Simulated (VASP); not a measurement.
# SbPt (P6_3/mmc) in VASP: single point with PBE

Aim: the single point of SbPt with PBE.

Program: VASP 6.6.1. These are calculated values, not measurements. Logs are shortened: lines on timing, memory, paths and dates and some standing lists are left out, and cuts for length are marked.

### Step 1. The cell of the first run

Symmetry: P6_3/mmc, No. 194, hexagonal system. The conventional cell has a = 4.066 Å, b = 4.066 Å, c = 5.223 Å, α = 90.00°, β = 90.00°, γ = 120.00°. Sb (site symmetry -6m2) has 6 Pt at 2.69 Å and 6 Sb at 3.51 Å within 3.6 Å. Pt (site symmetry -3m) has 2 Pt at 2.61 Å and 6 Sb at 2.69 Å within 3.4 Å.

### Step 2. Single point, PBE (strained)

INCAR reads:

```
SYSTEM = SbPt
PREC = Accurate
ENCUT = 520
EDIFF = 1E-6
ISMEAR = 0
SIGMA = 0.1
LREAL = .False.
LASPH = .True.
NELM = 100
ALGO = Fast
ISIF = 2
LWAVE = .False.
LCHARG = .False.
GGA = PE
NBANDS = 23
```

KPOINTS reads:

```
regular mesh
0
Gamma
  12 12 8
  0 0 0
```

POSCAR reads:

```
SbPt
1.0
    4.0660242036      0.0000000000      0.0000000000
   -2.0330121018      3.5212802527      0.0000000000
    0.0000000000      0.0000000000      5.2230787200
Sb Pt
2 2
Direct
    0.3333333333      0.6666666667      0.2500000000
    0.6666666667      0.3333333333      0.7500000000
    0.0000000000      0.0000000000      0.0000000000
    0.0000000000      0.0000000000      0.5000000000
```

Potentials or basis: VASP PAW PBE potentials, release 64 (Sb, Pt).

Command:

```
> cat potpaw_PBE.64/Sb/POTCAR potpaw_PBE.64/Pt/POTCAR > POTCAR
> mpirun -np 1 vasp_std > vasp.out
```

OUTCAR:

```text
SYSTEM = SbPt
   PREC = Accurate
   ENCUT = 520
   EDIFF = 1E-6
   ISMEAR = 0
   LREAL = .False.
   LASPH = .True.
   NELM = 100
   ISIF = 2
   GGA = PE

 ion  position               nearest neighbor table
   1  0.333  0.667  0.250-   3 2.69   4 2.69   3 2.69   4 2.69   3 2.69   4 2.69   2 3.51   2 3.51
                             2 3.51   2 3.51   2 3.51   2 3.51
   2  0.667  0.333  0.750-   3 2.69   4 2.69   3 2.69   4 2.69   3 2.69   4 2.69   1 3.51   1 3.51
                             1 3.51   1 3.51   1 3.51   1 3.51
   3  0.000  0.000  0.000-   4 2.61   4 2.61   1 2.69   2 2.69   1 2.69   2 2.69   2 2.69   1 2.69

   4  0.000  0.000  0.500-   3 2.61   3 2.61   1 2.69   2 2.69   1 2.69   2 2.69   2 2.69   1 2.69

  LATTYP: Found a hexagonal cell.
 ALAT       =     4.0660242036
 C/A-ratio  =     1.2845665590

  Lattice vectors:

 A1 = (   4.0660242036,   0.0000000000,   0.0000000000)
 A2 = (  -2.0330121018,   3.5212802527,   0.0000000000)
 A3 = (   0.0000000000,   0.0000000000,   5.2230787200)

Analysis of symmetry for initial positions (statically):
=====================================================================
 Subroutine PRICEL returns:
 Original cell was already a primitive cell.

 Routine SETGRP: Setting up the symmetry group for a
 hexagonal supercell.

 Subroutine GETGRP returns: Found 24 space group operations
 (whereof 12 operations were pure point group operations)
 out of a pool of 24 trial point group operations.

The static configuration has the point symmetry D_3d.
 The point group associated with its full space group is D_6h.

Analysis of symmetry for dynamics (positions and initial velocities):
=====================================================================
 Subroutine PRICEL returns:
 Original cell was already a primitive cell.

 Routine SETGRP: Setting up the symmetry group for a
 hexagonal supercell.

 Subroutine GETGRP returns: Found 24 space group operations
 (whereof 12 operations were pure point group operations)
 out of a pool of 24 trial point group operations.

The dynamic configuration has the point symmetry D_3d.
 The point group associated with its full space group is D_6h.

 Subroutine INISYM returns: Found 24 space group operations
 (whereof 12 operations are pure point group operations),
 and found     1 'primitive' translations

----------------------------------------------------------------------------------------

                                     Primitive cell

  volume of cell :      74.7820

  direct lattice vectors                    reciprocal lattice vectors
     4.066024204  0.000000000  0.000000000     0.245940494  0.141993810  0.000000000
    -2.033012102  3.521280253  0.000000000     0.000000000  0.283987620  0.000000000
     0.000000000  0.000000000  5.223078720     0.000000000  0.000000000  0.191457961

  length of vectors
     4.066024204  4.066024204  5.223078720     0.283987620  0.283987620  0.191457961

  position of ions in fractional coordinates (direct lattice)
     0.333333333  0.666666667  0.250000000
     0.666666667  0.333333333  0.750000000
     0.000000000  0.000000000  0.000000000
     0.000000000  0.000000000  0.500000000

  ion indices of the primitive-cell ions
   primitive index   ion index
                 1           1
                 2           2
                 3           3
                 4           4

----------------------------------------------------------------------------------------

 KPOINTS: regular mesh

Automatic generation of k-mesh.
 Grid dimensions read from file:
 generate k-points for:   12   12    8

 Generating k-lattice:

  Cartesian coordinates                     Fractional coordinates (reciprocal lattice)
     0.020495041  0.011832818  0.000000000     0.083333333 -0.000000000  0.000000000
     0.000000000  0.023665635  0.000000000     0.000000000  0.083333333  0.000000000
     0.000000000  0.000000000  0.023932245     0.000000000  0.000000000  0.125000000

  Length of vectors
     0.023665635  0.023665635  0.023932245

  Shift w.r.t. Gamma in fractional coordinates (k-lattice)
     0.000000000  0.000000000  0.000000000

 Subroutine IBZKPT returns following result:
 ===========================================

 Found     95 irreducible k-points:

 Following reciprocal coordinates:
            Coordinates               Weight
  0.000000  0.000000  0.000000      1.000000
  0.083333  0.000000  0.000000      6.000000
  0.166667  0.000000  0.000000      6.000000
  0.250000  0.000000  0.000000      6.000000
  0.333333  0.000000  0.000000      6.000000
  0.416667  0.000000  0.000000      6.000000
[... 16 lines left out ...]
  0.250000  0.000000  0.125000     12.000000
  0.333333  0.000000  0.125000     12.000000
 [... further k-points ...]
   k-points           NKPTS =     95   k-points in BZ     NKDIM =     95   number of bands    NBANDS=     23
   number of dos      NEDOS =    301   number of ions     NIONS =      4
   total plane-waves  NPLWV =  36000
   dimension x,y,z NGX =    30 NGY =   30 NGZ =   40
   dimension x,y,z NGXF=    60 NGYF=   60 NGZF=   80
   ions per type =               2   2
   NGX,Y,Z   is equivalent  to a cutoff of  12.27, 12.27, 12.73 a.u.
   NGXF,Y,Z  is equivalent  to a cutoff of  24.53, 24.53, 25.46 a.u.
 SYSTEM =  SbPt
   PREC   = accura    normal or accurate (medium, high low for compatibility)
   ISTART =      0    job   : 0-new  1-cont  2-samecut
   ICHARG =      2    charge: 1-file 2-atom 10-const
   ISPIN  =      1    spin polarized calculation?
   LNONCOLLINEAR =      F non collinear calculations
   LSORBIT =      F    spin-orbit coupling
   LASPH  =      T    aspherical Exc in radial PAW
   ENCUT  =  520.0 eV  38.22 Ry    6.18 a.u.   7.56  7.56  9.71*2*pi/ulx,y,z
   NELM   =    100;   NELMIN=  2; NELMDL= -5     # of ELM steps
   EDIFF  = 0.1E-05   stopping-criterion for ELM
   LREAL  =      F    real-space projection
   EDIFFG = 0.1E-04   stopping-criterion for IOM
   NSW    =      0    number of steps for IOM
   IBRION =     -1    ionic relax: 0-MD 1-quasi-New 2-CG
   NFREE  =      0    steps in history (QN), initial steepest desc. (CG)
   ISIF   =      2    stress and relaxation
   ISYM   =      2    0-nonsym 1-usesym 2-fastsym
   POTIM  = 0.5000    time-step for ionic-motion
   TEBEG  =    0.0;   TEEND  =   0.0 temperature during run
   PSTRESS=    0.0 pullay stress
   NELECT =      30.0000    total number of electrons
   NUPDOWN=      -1.0000    fix difference up-down
   EMIN   =  10.00;   EMAX   =-10.00  energy-range for DOS
   EFERMI =   0.00;   METHOD = LEGACY
   ISMEAR =     0;   SIGMA  =   0.10  broadening in eV -4-tet -1-fermi 0-gaus
   EFERMI_NEDOS =   21; number of points for ismear=-14 and -15
   IALGO  =     68    algorithm
   IMIX   =      4    mixing-type and parameters
     AMIX     =   0.40;   BMIX     =  1.00
     AMIX_MAG =   1.60;   BMIX_MAG =  1.00
  volume/ion in A,a.u.               =      18.70       126.16
  Fermi-wavevector in a.u.,A,eV,Ry     =   1.207395  2.281647 19.834625  1.457804
  Thomas-Fermi vector in A             =   2.343034
   LORBIT       =      0    0 simple, 1 ext, 2 COOP (PROOUT), +10 PAW based schemes
   GGA     = PE    functional components
   LHFCALC =     F    Hartree Fock is set to
   AEXX    =    0.0000 exact exchange contribution
   IVDW    =     0    specifies the selected vdW correction
   LEPSILON=     F    determine dielectric tensor
   LRPA    =     F    only Hartree local field effects (RPA)
 non-spin polarized calculation
 RMM-DIIS sequential band-by-band and
 Gauss-broadening in eV      SIGMA  =   0.10
  energy-cutoff  :      520.00
  volume of cell :       74.78
 maximum number of plane-waves:      2035
   NGX = 15   NGY = 15   NGZ = 19

 number of electron      30.0000000 magnetization

 Free energy of the ion-electron system (eV)
  ---------------------------------------------------
  ext. energy  EPLUGINS =         0.00000000
  ---------------------------------------------------
  free energy    TOTEN  =       -21.38819922 eV

  energy without entropy =      -21.38165799  energy(sigma->0) =      -21.38492861

 E-fermi :  11.6315     XC(G=0): -11.8685

 val. band max:       11.6270195663   @ k =   0.2500   0.0000   0.2500
 cond. band min:      11.6321820042   @ k =   0.2500   0.0000   0.3750
 fundamental gap:      0.0051624379
 Fermi energy:        11.6315200060

 k-point     1 :       0.0000    0.0000    0.0000
  band No.  band energies     occupation
      1      -2.1762      2.00000
      2       2.4966      2.00000
      3       3.9579      2.00000
      4       4.7155      2.00000
      5       4.7774      2.00000
      6       4.7774      2.00000
[... 15 lines left out ...]
     22      16.7830      0.00000
     23      19.6741      0.00000

 k-point     2 :       0.0833    0.0000    0.0000
  band No.  band energies     occupation
      1      -2.0844      2.00000
      2       2.3310      2.00000
      3       4.0665      2.00000
      4       4.6989      2.00000
      5       4.8020      2.00000
      6       5.0123      2.00000
[... 15 lines left out ...]
     22      17.2495      0.00000
     23      18.8109      0.00000

 k-point     3 :       0.1667    0.0000    0.0000
  band No.  band energies     occupation
      1      -1.8126      2.00000
      2       1.9753      2.00000
      3       4.3853      2.00000
      4       4.6335      2.00000
      5       4.8596      2.00000
      6       5.5498      2.00000
[... 15 lines left out ...]
     22      18.1997      0.00000
     23      18.5243      0.00000
[... 495 lines left out ...]
 k-point    23 :       0.2500    0.0000    0.1250
  band No.  band energies     occupation
      1      -1.2886      2.00000
      2       1.4460      2.00000
      3       4.5733      2.00000
      4       4.7163      2.00000
      5       4.9834      2.00000
      6       5.6973      2.00000
[... 15 lines left out ...]
     22      18.0762      0.00000
     23      19.2271      0.00000

 k-point    24 :       0.3333    0.0000    0.1250
  band No.  band energies     occupation
      1      -0.7239      2.00000
      2       1.1962      2.00000
      3       4.1061      2.00000
      4       4.9900      2.00000
      5       5.1224      2.00000
      6       5.4408      2.00000
[... 15 lines left out ...]
     22      18.7323      0.00000
     23      19.1382      0.00000

 [... further k-points ...]

------------------------ aborting loop because EDIFF is reached ----------------------------------------

  FORCE on cell =-STRESS in cart. coord.  units (eV):
  Direction    XX          YY          ZZ          XY          YZ          ZX
  --------------------------------------------------------------------------------------
  -------------------------------------------------------------------------------------
  Total       10.1538002     10.1538002     13.9547944      0.0000000     -0.0000000      0.0000000
  in kB      217.5414781    217.5414781    298.9763960      0.0000000     -0.0000000      0.0000000
  external PRESSURE =     244.6864507 kB  Pullay stress =       0.0000000 kB

 VOLUME and BASIS-vectors are now :
 -----------------------------------------------------------------------------
  energy-cutoff  :      520.00
  volume of cell :       74.78
      direct lattice vectors                 reciprocal lattice vectors
     4.066024204  0.000000000  0.000000000     0.245940494  0.141993810  0.000000000
    -2.033012102  3.521280253  0.000000000     0.000000000  0.283987620  0.000000000
     0.000000000  0.000000000  5.223078720     0.000000000  0.000000000  0.191457961

 POSITION                                       TOTAL-FORCE (eV/Angst)
 -----------------------------------------------------------------------------------
     -0.00000      2.34752      1.30577        -0.000000      0.000000      0.000000
      2.03301      1.17376      3.91731         0.000000     -0.000000      0.000000
      0.00000      0.00000      0.00000         0.000000     -0.000000      0.000000
      0.00000      0.00000      2.61154        -0.000000     -0.000000      0.000000
 -----------------------------------------------------------------------------------
    total drift:                                0.000000     -0.000000      0.000000

  FREE ENERGIE OF THE ION-ELECTRON SYSTEM (eV)
  ---------------------------------------------------
  free  energy   TOTEN  =       -21.3881992212 eV

  energy  without entropy=      -21.3816579917  energy(sigma->0) =      -21.38492861
```

Wall time 61 s (1 thread of Intel Xeon 6975P-C (Granite Rapids), shared host); peak memory 0.29 GiB.

What came out:

* Free energy: -21.3882 eV
* Pressure: 24.5 GPa
* Band gap on the k mesh: zero (bands 15 and 16 overlap by 4.56 eV)

Stress tensor (GPa, compression positive):
```
21.75  0.00  0.00
 0.00 21.75  0.00
 0.00  0.00 29.90
```

Caveat: the cell differs from its parent crystal (strained); the cell stands under pressure; spin-orbit coupling is left out, which moves the levels of the heavy elements.
